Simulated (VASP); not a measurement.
A run of VASP 6.6.1 is set up as follows.

Contents of INCAR:

```
SYSTEM = Ta
  ALGO = Normal
  EDIFF = 1E-6
  ENCUT = 500
  GGA = PE
  GGA_COMPAT = .FALSE.
  ISIF = 2
  ISMEAR = -1
  IVDW = 12
  LASPH = .TRUE.
  LCHARG = .FALSE.
  LREAL = .FALSE.
  LWAVE = .FALSE.
  NBANDS = 12
  NELM = 120
  PREC = Accurate
  SIGMA = 0.1
```

The input KPOINTS:

```
k-points
0
G
  13 13 13
  0 0 0
```

Contents of POSCAR:

```
Ta
1.0
    2.8475609427     -0.0000000158     -0.0000000273
   -0.9491869660      2.6847062085     -0.0000000273
   -0.9491869660     -1.3423530648      2.3250238010
Ta
1
Direct
    0.0000000000      0.0000000000      0.0000000000
```

Potentials or basis: VASP PAW PBE potentials, release 64 (Ta_pv).

Run with:

```console
$ cat potpaw_PBE.64/Ta_pv/POTCAR > POTCAR
$ mpirun -np 1 vasp_std > vasp.out
```

(1) What does it give for the pressure?

(2) What does it give for the dispersion energy per atom?

(3) Predict the band gap on the k mesh.

## Answers

(1) 0.1 GPa.

(2) -0.672 eV.

(3) zero (an odd number of electrons rules out a gap without spin polarisation).

Caveat: spin-orbit coupling is left out, which moves the levels of the heavy elements.

The PBE+D3(BJ) single point behind this took 9.6 s (wall time) on one MPI rank of Intel Xeon 8481C. The host was shared with other jobs.
